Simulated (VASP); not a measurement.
Here is a VASP 6.6.1 calculation.

The input INCAR:

```
PREC     = Accurate       # precision mode
ENCUT    = 400            # plane-wave cutoff, eV
EDIFF    = 1E-6           # SCF threshold, eV
ISMEAR   = 0              # smearing method
SIGMA    = 0.05           # smearing width, eV
LREAL    = False          # projectors in reciprocal space
LASPH    = True           # aspherical terms in the spheres
NELM     = 120            # most SCF steps
ALGO     = Normal         # electronic algorithm
ISIF     = 2              # what is computed and relaxed
LWAVE    = False          # write WAVECAR
LCHARG   = False          # write CHGCAR
LDIPOL   = True         
IDIPOL   = 3            
DIPOL    = 0.5 0.5 0.381
GGA      = PE             # functional
IVDW     = 12             # dispersion correction
NBANDS   = 26             # bands
GGA_COMPAT= False        
NELMDL   = -8
```

The input KPOINTS:

```
regular mesh
0
Gamma
  6 6 1
```

Contents of POSCAR:

```
GaSb
1.0
    4.3491655498      0.0000000000      0.0000000000
   -2.1745827749      3.7664878514      0.0000000000
    0.0000000000      0.0000000000     18.9102909690
Ga Sb
2 2
Direct
    0.3333333333      0.6666666667      0.2752546480
    1.1111111111      1.2222222222      0.5240686664
    0.6666666667      0.3333333333      0.2379656668
    0.7777777778      1.5555555556      0.4867796852
```

Potentials or basis: VASP PAW PBE potentials, release 64 (Ga_d, Sb).

Launch:

```sh
$ cat potpaw_PBE.64/Ga_d/POTCAR potpaw_PBE.64/Sb/POTCAR > POTCAR
$ mpirun -np 1 vasp_std > vasp.out
```

(1) Estimate the dispersion energy per atom.

(2) Estimate the largest force.

(3) Predict the band gap on the k mesh.

## Answers

(1) -0.186 eV.

(2) 0.149 eV/Å.

(3) 0.43 eV (least direct gap 0.53 eV).

Caveat: the cell differs from its parent crystal (layers slid over each other); semilocal functionals underestimate gaps, and a narrow one can read as zero; spin-orbit coupling is left out, which moves the levels of the heavy elements.

Run time: the PBE+D3(BJ) single point behind this (4 atoms in its input) took 2 min (wall time) on one MPI rank of Intel Xeon 8481C. The host was shared with other jobs.
